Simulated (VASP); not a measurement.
# HfO2 (Fm-3m) in VASP: a series of runs, part 2 of 2

VASP 6.6.1. The steps go on from the part before.

### 3 Vibrations by perturbation theory, LDA

This run uses another cell than the first one, of 10.42 Å³/atom, 1.017 times its volume.

INCAR reads:

```
SYSTEM = HfO2
PREC = Accurate
ENCUT = 520
EDIFF = 1E-8
ISMEAR = 0
SIGMA = 0.01
LREAL = .False.
LASPH = .True.
NELM = 60
ALGO = Normal
ISIF = 2
LWAVE = .False.
LCHARG = .False.
NBANDS = 18
IBRION = 8
NSW = 1
LEPSILON = .True.
```

KPOINTS reads:

```
Automatic mesh
0
Gamma
  8 8 8
  0 0 0
```

POSCAR reads:

```
HfO2
1.0
    0.0000000000      2.5004917822      2.5004917822
    2.5004917822      0.0000000000      2.5004917822
    2.5004917822      2.5004917822      0.0000000000
Hf O
1 2
Direct
    0.0000000000      0.0000000000      0.0000000000
    0.2500000000      0.2500000000      0.2500000000
    0.7500000000      0.7500000000      0.7500000000
```

Potentials or basis: VASP PAW LDA potentials, release 64 (Hf_pv, O).

The run is started by

```bash
> cat potpaw_LDA.64/Hf_pv/POTCAR potpaw_LDA.64/O/POTCAR > POTCAR
> mpirun -np 1 vasp_std > vasp.out
```

OUTCAR:

```text
SYSTEM = HfO2
   PREC = Accurate
   ENCUT = 520
   EDIFF = 1E-8
   ISMEAR = 0
   LREAL = .False.
   LASPH = .True.
   NELM = 60
   ISIF = 2
   IBRION = 8
   NSW = 1
   LEPSILON = .True.

 ion  position               nearest neighbor table
   1  0.000  0.000  0.000-   3 2.17   3 2.17   3 2.17   2 2.17   3 2.17   2 2.17   2 2.17   2 2.17

   2  0.250  0.250  0.250-   1 2.17   1 2.17   1 2.17   1 2.17
   3  0.750  0.750  0.750-   1 2.17   1 2.17   1 2.17   1 2.17

  LATTYP: Found a face centered cubic cell.
 ALAT       =     5.0009835644

  Lattice vectors:

 A1 = (   0.0000000000,   2.5004917822,   2.5004917822)
 A2 = (   2.5004917822,   0.0000000000,   2.5004917822)
 A3 = (   2.5004917822,   2.5004917822,   0.0000000000)

Analysis of symmetry for initial positions (statically):
=====================================================================
 Subroutine PRICEL returns:
 Original cell was already a primitive cell.

 Routine SETGRP: Setting up the symmetry group for a
 face centered cubic supercell.

 Subroutine GETGRP returns: Found 48 space group operations
 (whereof 48 operations were pure point group operations)
 out of a pool of 48 trial point group operations.

The static configuration has the point symmetry O_h .

Analysis of symmetry for dynamics (positions and initial velocities):
=====================================================================
 Subroutine PRICEL returns:
 Original cell was already a primitive cell.

 Routine SETGRP: Setting up the symmetry group for a
[... 779 lines left out ...]
    2     0.00000     5.55009     0.00000
    3     0.00000     0.00000     5.55009
 ion    2
    1    -2.77505     0.00000     0.00000
    2     0.00000    -2.77505     0.00000
    3     0.00000     0.00000    -2.77505
 ion    3
    1    -2.77505     0.00000     0.00000
    2     0.00000    -2.77505     0.00000
    3     0.00000     0.00000    -2.77505

 INTERNAL STRAIN TENSOR FOR ION    3 for displacements in x,y,z  (eV/Angst):
          X           Y           Z          XY          YZ          ZX
  --------------------------------------------------------------------------------
  x     0.00000    -0.00000    -0.00000     0.00000     8.18219     0.00000
  y    -0.00000     0.00000    -0.00000     0.00000     0.00000     8.18219
  z    -0.00000    -0.00000     0.00000     8.18219     0.00000     0.00000

 SECOND DERIVATIVES (NOT SYMMETRIZED)
 ------------------------------------
               1X          1Y          1Z          2X          2Y          2Z          3X          3Y          3Z
  1X    -6.111240    0.000000    0.000000    3.055620    0.000000    0.000000    3.055620    0.000000    0.000000
  1Y     0.000000   -6.111240    0.000000    0.000000    3.055620    0.000000    0.000000    3.055620    0.000000
  1Z     0.000000    0.000000   -6.111240    0.000000    0.000000    3.055620    0.000000    0.000000    3.055620
  2X     3.049721    0.000000    0.000000  -11.930746    0.000000    0.000000    8.881025    0.000000    0.000000
  2Y     0.000000    3.049721    0.000000    0.000000  -11.930746    0.000000    0.000000    8.881025   -0.000000
  2Z     0.000000    0.000000    3.049721    0.000000    0.000000  -11.930746    0.000000   -0.000000    8.881025
  3X     3.049721    0.000000    0.000000    8.881025    0.000000    0.000000  -11.930746    0.000000    0.000000
  3Y     0.000000    3.049721    0.000000    0.000000    8.881025   -0.000000    0.000000  -11.930746    0.000000
  3Z     0.000000    0.000000    3.049721    0.000000   -0.000000    8.881025    0.000000    0.000000  -11.930746

 Eigenvectors and eigenvalues of the dynamical matrix
 ----------------------------------------------------

   1 f  =   17.829750 THz   112.027623 2PiTHz  594.736440 cm-1    73.737888 meV
             X         Y         Z           dx          dy          dz
      0.000000  0.000000  0.000000    -0.000000   -0.000000    0.000000
      1.250246  1.250246  1.250246     0.013228    0.706983    0.000000
      3.750738  3.750738  3.750738    -0.013228   -0.706983    0.000000
[... 43 lines left out ...]
   9 f/i=    0.002573 THz     0.016169 2PiTHz    0.085839 cm-1     0.010643 meV
             X         Y         Z           dx          dy          dz
      0.000000  0.000000  0.000000    -0.752408   -0.530665   -0.001304
      1.250246  1.250246  1.250246    -0.225489   -0.159035   -0.000391
      3.750738  3.750738  3.750738    -0.225489   -0.159035   -0.000391

--------------------------------------------------------------------------------------------------------

 MACROSCOPIC STATIC DIELECTRIC TENSOR IONIC CONTRIBUTION
 ------------------------------------------------------
          29.188413    -0.000000    -0.000000
          -0.000000    29.188413    -0.000000
           0.000000    -0.000000    29.188413
 ------------------------------------------------------

 ELASTIC MODULI CONTR FROM IONIC RELAXATION (kBar)
 Direction    XX          YY          ZZ          XY          YZ          ZX
 --------------------------------------------------------------------------------
 XX          -0.0000      0.0000      0.0000      0.0000     -0.0000      0.0000
 YY           0.0000     -0.0000     -0.0000      0.0000      0.0000     -0.0000
 ZZ           0.0000     -0.0000     -0.0000     -0.0000      0.0000      0.0000
 XY           0.0000      0.0000     -0.0000   -329.6583      0.0000     -0.0000
 YZ          -0.0000      0.0000      0.0000      0.0000   -329.6583     -0.0000
 ZX           0.0000     -0.0000      0.0000     -0.0000     -0.0000   -329.6583
 --------------------------------------------------------------------------------

 PIEZOELECTRIC TENSOR IONIC CONTR  for field in x, y, z        (C/m^2)
          XX          YY          ZZ          XY          YZ          ZX
  --------------------------------------------------------------------------------
  x    -0.00000     0.00000     0.00000    -0.00000    -0.00000     0.00000
  y    -0.00000     0.00000    -0.00000    -0.00000     0.00000     0.00000
  z     0.00000    -0.00000    -0.00000    -0.00000     0.00000    -0.00000
```

OSZICAR:

```text
N       E                     dE             d eps       ncg     rms          rms(c)
DAV:   1     0.844073814460E+02    0.84407E+02   -0.12762E+04  1044   0.122E+03
DAV:   2    -0.347922145352E+02   -0.11920E+03   -0.11551E+03  1304   0.291E+02
DAV:   3    -0.386458074779E+02   -0.38536E+01   -0.38409E+01  1238   0.453E+01
DAV:   4    -0.386658595304E+02   -0.20052E-01   -0.20047E-01  1266   0.362E+00
[... 163 lines left out ...]
RMM:   8    -0.360859332444E+00   -0.66740E-05   -0.16221E-08  5944   0.637E-04    0.321E-04
RMM:   9    -0.360859477695E+00   -0.14525E-06   -0.66975E-09  6109   0.143E-04    0.659E-05
RMM:  10    -0.360859130337E+00    0.34736E-06   -0.68593E-09  6255   0.620E-05    0.198E-05
RMM:  11    -0.360859122058E+00    0.82798E-08   -0.10012E-08  6544   0.431E-05    0.109E-05
 Linear response finished
```

stdout:

```text
POSCAR found type information on POSCAR HfO
 POSCAR found :  2 types and       3 ions
 scaLAPACK will be used
 LDA part: xc-table for (Slater(with rela. corr.)+CA(PZ))
 , standard interpolation
 POSCAR, INCAR and KPOINTS ok, starting setup
 FFT: planning ... GRIDC
 FFT: planning ... GRID_SOFT
 FFT: planning ... GRID
[... 24 lines left out ...]
 Linear response to external field, progress :
  Direction:   3
 dielectric tensor                  component  3 :     0.007     0.045     5.341
 Linear response DOF=           2
 Linear response progress:
 first order change of Fermi-energy   0.28432E-04
 force on displaced ion       1 direction 1 :  -6.111   0.000   0.000
 Born effective charge ion    1 direction 1 :   5.550   0.000   0.000
 Linear response progress:
 first order change of Fermi-energy  -0.17919E-04
 force on displaced ion       2 direction 1 : -11.931   0.000   0.000
 Born effective charge ion    2 direction 1 :  -2.775   0.000   0.000
 Born effective charges drift removed
 Linear response finished
```

It took 6.2 min on 1 thread of Intel Xeon Platinum 8259CL at 2.50GHz (Skylake/Cascade Lake), shared host; peak memory 0.31 GiB.

Results:

| Item | Value |
| --- | --- |
| Electronic dielectric tensor (diagonal) | 5.34 |
| Born charges (mean of the diagonal) | Hf +5.55; O -2.78 e |
| Highest phonon frequency at Γ, LO-TO splitting left out | 595 cm⁻¹ |

Phonon frequencies in cm⁻¹ (negative: imaginary):
```tsv
q point	frequencies
(0.000, 0.000, 0.000)	0 0 0 247 247 247 595 595 595
```

Electronic dielectric tensor:
```
5.34 0.00 0.00
0.00 5.34 0.00
0.00 0.00 5.34
```

Born effective charge tensors (e):
atom 1, Hf
```
5.55 0.00 0.00
0.00 5.55 0.00
0.00 0.00 5.55
```
atom 2, O
```
-2.78  0.00  0.00
 0.00 -2.78  0.00
 0.00  0.00 -2.78
```
atom 3, O
```
-2.78  0.00  0.00
 0.00 -2.78  0.00
 0.00  0.00 -2.78
```

Caveat: the cell wasn't relaxed at this level first, which shifts response properties; spin-orbit coupling is left out, which moves the levels of the heavy elements.

### 4 Vibrations by perturbation theory, LDA (phonons at volume x 1.02)

INCAR reads:

```
PREC = Accurate ; ENCUT = 520
EDIFF = 1E-8 ; ISMEAR = 0
SIGMA = 0.01 ; LREAL = F
LASPH = T ; NELM = 60
ALGO = Normal ; ISIF = 2
LWAVE = F ; LCHARG = F
GGA = CA ; IBRION = 8
NSW = 1 ; LEPSILON = T
```

KPOINTS reads:

```
regular mesh
0
Gamma
  8 8 8
```

POSCAR reads:

```
HfO2
1.0
    0.0000000000      2.5170518131      2.5170518131
    2.5170518131      0.0000000000      2.5170518131
    2.5170518131      2.5170518131      0.0000000000
Hf O
1 2
Direct
    0.0000000000      0.0000000000      0.0000000000
    0.2500000000      0.2500000000      0.2500000000
    0.7500000000      0.7500000000      0.7500000000
```

Potentials or basis: VASP PAW LDA potentials, release 64 (Hf_pv, O).

The run is started by

```bash
> cat potpaw_LDA.64/Hf_pv/POTCAR potpaw_LDA.64/O/POTCAR > POTCAR
> mpirun -np 1 vasp_std > vasp.out
```

OUTCAR:

```text
PREC = Accurate
   ENCUT = 520
   EDIFF = 1E-8
   ISMEAR = 0
   LREAL = F
   LASPH = T
   NELM = 60
   ISIF = 2
   GGA = CA
   IBRION = 8
   NSW = 1
   LEPSILON = T

 ion  position               nearest neighbor table
   1  0.000  0.000  0.000-   3 2.18   3 2.18   3 2.18   2 2.18   3 2.18   2 2.18   2 2.18   2 2.18

   2  0.250  0.250  0.250-   1 2.18   1 2.18   1 2.18   1 2.18
   3  0.750  0.750  0.750-   1 2.18   1 2.18   1 2.18   1 2.18

  LATTYP: Found a face centered cubic cell.
 ALAT       =     5.0341036262

  Lattice vectors:

 A1 = (   0.0000000000,   2.5170518131,   2.5170518131)
 A2 = (   2.5170518131,   0.0000000000,   2.5170518131)
 A3 = (   2.5170518131,   2.5170518131,   0.0000000000)

[... 750 lines left out ...]
  1Z     0.000000    0.000000   -5.085084    0.000000    0.000000    2.542542    0.000000    0.000000    2.542542
  2X     2.529844    0.000000    0.000000  -11.041137    0.000000    0.000000    8.511293    0.000000    0.000000
  2Y     0.000000    2.529844    0.000000    0.000000  -11.041137    0.000000    0.000000    8.511293    0.000000
  2Z     0.000000    0.000000    2.529844    0.000000    0.000000  -11.041137    0.000000    0.000000    8.511293
  3X     2.529844    0.000000    0.000000    8.511293    0.000000    0.000000  -11.041137    0.000000    0.000000
  3Y     0.000000    2.529844    0.000000    0.000000    8.511293    0.000000    0.000000  -11.041137    0.000000
  3Z     0.000000    0.000000    2.529844    0.000000    0.000000    8.511293    0.000000    0.000000  -11.041137

 Eigenvectors and eigenvalues of the dynamical matrix
 ----------------------------------------------------

   1 f  =   17.281885 THz   108.585285 2PiTHz  576.461629 cm-1    71.472101 meV
             X         Y         Z           dx          dy          dz
      0.000000  0.000000  0.000000    -0.000000   -0.000000   -0.000000
      1.258526  1.258526  1.258526     0.707103   -0.002441    0.000000
      3.775578  3.775578  3.775578    -0.707103    0.002441    0.000000
[... 43 lines left out ...]
   9 f/i=    0.006081 THz     0.038205 2PiTHz    0.202826 cm-1     0.025147 meV
             X         Y         Z           dx          dy          dz
      0.000000  0.000000  0.000000     0.024379   -0.086704   -0.916087
      1.258526  1.258526  1.258526     0.007317   -0.026024   -0.274965
      3.775578  3.775578  3.775578     0.007317   -0.026024   -0.274965

--------------------------------------------------------------------------------------------------------

 MACROSCOPIC STATIC DIELECTRIC TENSOR IONIC CONTRIBUTION
 ------------------------------------------------------
          34.333688    -0.000000     0.000000
          -0.000000    34.333688    -0.000000
           0.000000    -0.000000    34.333688
 ------------------------------------------------------

 ELASTIC MODULI CONTR FROM IONIC RELAXATION (kBar)
 Direction    XX          YY          ZZ          XY          YZ          ZX
 --------------------------------------------------------------------------------
 XX          -0.0000      0.0000      0.0000      0.0000     -0.0000      0.0000
 YY           0.0000     -0.0000      0.0000      0.0000      0.0000     -0.0000
 ZZ           0.0000      0.0000     -0.0000     -0.0000      0.0000      0.0000
 XY           0.0000      0.0000     -0.0000   -254.2646      0.0000      0.0000
 YZ          -0.0000      0.0000      0.0000      0.0000   -254.2646      0.0000
 ZX           0.0000     -0.0000      0.0000      0.0000      0.0000   -254.2646
 --------------------------------------------------------------------------------

 PIEZOELECTRIC TENSOR IONIC CONTR  for field in x, y, z        (C/m^2)
          XX          YY          ZZ          XY          YZ          ZX
  --------------------------------------------------------------------------------
  x    -0.00000     0.00000     0.00000     0.00000    -0.00000     0.00000
  y    -0.00000    -0.00000     0.00000     0.00000    -0.00000    -0.00000
  z    -0.00000    -0.00000     0.00000     0.00000    -0.00000    -0.00000
```

OSZICAR:

```text
N       E                     dE             d eps       ncg     rms          rms(c)
DAV:   1     0.922592354266E+02    0.92259E+02   -0.13076E+04   870   0.146E+03
DAV:   2    -0.353540238920E+02   -0.12761E+03   -0.12397E+03  1136   0.314E+02
[... 174 lines left out ...]
RMM:   9    -0.360718806247E+00   -0.30549E-05   -0.22398E-09  5045   0.516E-04    0.338E-04
RMM:  10    -0.360718601780E+00    0.20447E-06    0.28591E-09  5235   0.167E-04    0.359E-04
RMM:  11    -0.360718462325E+00    0.13945E-06   -0.15602E-08  5092   0.840E-05    0.116E-04
RMM:  12    -0.360718279742E+00    0.18258E-06   -0.63785E-08  4928   0.429E-05    0.189E-05
RMM:  13    -0.360718292129E+00   -0.12387E-07   -0.61211E-08  5380   0.268E-05    0.587E-06
RMM:  14    -0.360718295848E+00   -0.37187E-08    0.49451E-09  4633   0.196E-05    0.439E-06
 Linear response finished
```

Run time: 4.7 min. Hardware: 1 thread of Intel Xeon Platinum 8259CL at 2.50GHz (Skylake/Cascade Lake), shared host; peak memory 0.27 GiB.

Results:

```yaml
Electronic_dielectric_tensor_diagonal: 5.35
Born_charges_mean_of_the_diagonal: Hf +5.54; O -2.77 e
Highest_phonon_frequency_at_Γ_LO-TO_splitting_left_out: 576 cm⁻¹
```

Phonon frequencies in cm⁻¹ (negative: imaginary):
| q point | frequencies |
| --- | --- |
| (0.000, 0.000, 0.000) | 0 0 0 225 225 225 576 576 576 |

Electronic dielectric tensor:
```
5.35 0.00 0.00
0.00 5.35 0.00
0.00 0.00 5.35
```

Born effective charge tensors (e):
atom 1, Hf
```
5.54 0.00 0.00
0.00 5.54 0.00
0.00 0.00 5.54
```
atom 2, O
```
-2.77  0.00  0.00
 0.00 -2.77  0.00
 0.00  0.00 -2.77
```
atom 3, O
```
-2.77  0.00  0.00
 0.00 -2.77  0.00
 0.00  0.00 -2.77
```

Caveat: the cell differs from its parent crystal (phonons at volume x 1.02); the cell wasn't relaxed at this level first, which shifts response properties; spin-orbit coupling is left out, which moves the levels of the heavy elements.

### 5 Elastic constants, LDA

This run uses another cell than the first one, of 9.74 Å³/atom, 0.951 times its volume.

INCAR reads:

```
  PREC = Accurate
  ENCUT = 600
  EDIFF = 1E-8
  ISMEAR = 0
  SIGMA = 0.01
  LREAL = False
  LASPH = True
  NELM = 80
  ALGO = Normal
  ISIF = 3
  LWAVE = False
  LCHARG = False
  GGA = CA
  NBANDS = 18
  IBRION = 6
  NFREE = 2
  POTIM = 0.015
  NSW = 1
```

KPOINTS reads:

```
Automatic mesh
0
Gamma
  8 8 8
```

POSCAR reads:

```
HfO2
1.0
    0.0000000000      2.4447908718      2.4447908718
    2.4447908718      0.0000000000      2.4447908718
    2.4447908718      2.4447908718      0.0000000000
Hf O
1 2
Direct
    0.0000000000      0.0000000000      0.0000000000
    0.2500000000      0.2500000000      0.2500000000
    0.7500000000      0.7500000000      0.7500000000
```

The run is started by

```bash
> cat potpaw_LDA.64/Hf_pv/POTCAR potpaw_LDA.64/O/POTCAR > POTCAR
> mpirun -np 1 vasp_std > vasp.out
```

Wall time 13 min (1 thread of Intel Xeon Platinum 8259CL at 2.50GHz (Skylake/Cascade Lake), shared host); peak memory 0.31 GiB.

The run converged. Its results:

```
Elastic constants C11, C12, C44                         : 724, 183, 89 GPa
Voigt bulk modulus                                      : 363 GPa
Highest phonon frequency at Γ, LO-TO splitting left out : 660 cm⁻¹
```

Phonon frequencies in cm⁻¹ (negative: imaginary):
```tsv
q point	frequencies
(0.000, 0.000, 0.000)	0 0 0 318 318 318 660 660 660
```

Elastic tensor in Voigt notation (GPa, in the Cartesian axes of the cell as first typed):
```
724 183 183   0   0   0
183 724 183   0   0   0
183 183 724   0   0   0
  0   0   0  89   0   0
  0   0   0   0  89   0
  0   0   0   0   0  89
```

Clamped-ion elastic tensor (GPa):
```
724 183 183   0   0   0
183 724 183   0   0   0
183 183 724   0   0   0
  0   0   0 157   0   0
  0   0   0   0 157   0
  0   0   0   0   0 157
```

On the elastic constants: the cell is under a pressure of 18.0 GPa, the mean of the first three numbers on OUTCAR's first "in kB" line. With IBRION = 6, VASP's tables follow a convention in which the nine constants of the upper-left block (C11, C12, …, C33) lack the cell's pressure, while stability, moduli and sound speeds follow from the slopes of stress against strain, which include it. So 18.0 GPa was added to those nine, and the others, such as C44, are unchanged. That makes C11 724 GPa in place of 706, and the Voigt bulk modulus 363 GPa in place of 345.

Caveat: the cell is under stress, which shifts elastic constants; spin-orbit coupling is left out, which moves the levels of the heavy elements.

### 6 Elastic constants, LDA

This run uses another cell than the first one, of 10.05 Å³/atom, 0.981 times its volume.

INCAR reads:

```
PREC = Accurate
ENCUT = 600
EDIFF = 1E-8
ISMEAR = 0
SIGMA = 0.01
LREAL = F
LASPH = T
NELM = 60
ALGO = Normal
ISIF = 3
LWAVE = F
LCHARG = F
IBRION = 6
NFREE = 2
POTIM = 0.015
NSW = 1
```

KPOINTS reads:

```
regular mesh
0
Gamma
  8 8 8
```

POSCAR reads:

```
HfO2
1.0
    0.0000000000      2.4706059736      2.4706059736
    2.4706059736      0.0000000000      2.4706059736
    2.4706059736      2.4706059736      0.0000000000
Hf O
1 2
Direct
    0.0000000000      0.0000000000      0.0000000000
    0.2500000000      0.2500000000      0.2500000000
    0.7500000000      0.7500000000      0.7500000000
```

Potentials or basis: VASP PAW LDA potentials, release 64 (Hf_pv, O).

The run is started by

```bash
> cat potpaw_LDA.64/Hf_pv/POTCAR potpaw_LDA.64/O/POTCAR > POTCAR
> mpirun -np 1 vasp_std > vasp.out
```

Run time: 9.9 min. Hardware: 1 thread of Intel Xeon Platinum 8259CL at 2.50GHz (Skylake/Cascade Lake), shared host; peak memory 0.27 GiB.

Results (log left out):

| Quantity | Value |
| --- | --- |
| Elastic constants C11, C12, C44 | 666, 146, 83 GPa |
| Voigt bulk modulus | 320 GPa |
| Highest phonon frequency at Γ, LO-TO splitting left out | 629 cm⁻¹ |

Phonon frequencies in cm⁻¹ (negative: imaginary):
| q point | frequencies |
| --- | --- |
| (0.000, 0.000, 0.000) | 0 0 0 286 286 286 629 629 629 |

Elastic tensor in Voigt notation (GPa, in the Cartesian axes of the cell as first typed):
```
666 146 146   0   0   0
146 666 146   0   0   0
146 146 666   0   0   0
  0   0   0  83   0   0
  0   0   0   0  83   0
  0   0   0   0   0  83
```

Clamped-ion elastic tensor (GPa):
```
666 146 146   0   0   0
146 666 146   0   0   0
146 146 666   0   0   0
  0   0   0 133   0   0
  0   0   0   0 133   0
  0   0   0   0   0 133
```

On the elastic constants: here the cell is under a pressure of 7.2 GPa, so 7.2 GPa was added to the nine constants of the upper-left block (C11, C12, …, C33). That makes C11 666 GPa in place of 658, and the Voigt bulk modulus 320 GPa in place of 312.

Caveat: the cell is under stress, which shifts elastic constants; spin-orbit coupling is left out, which moves the levels of the heavy elements.
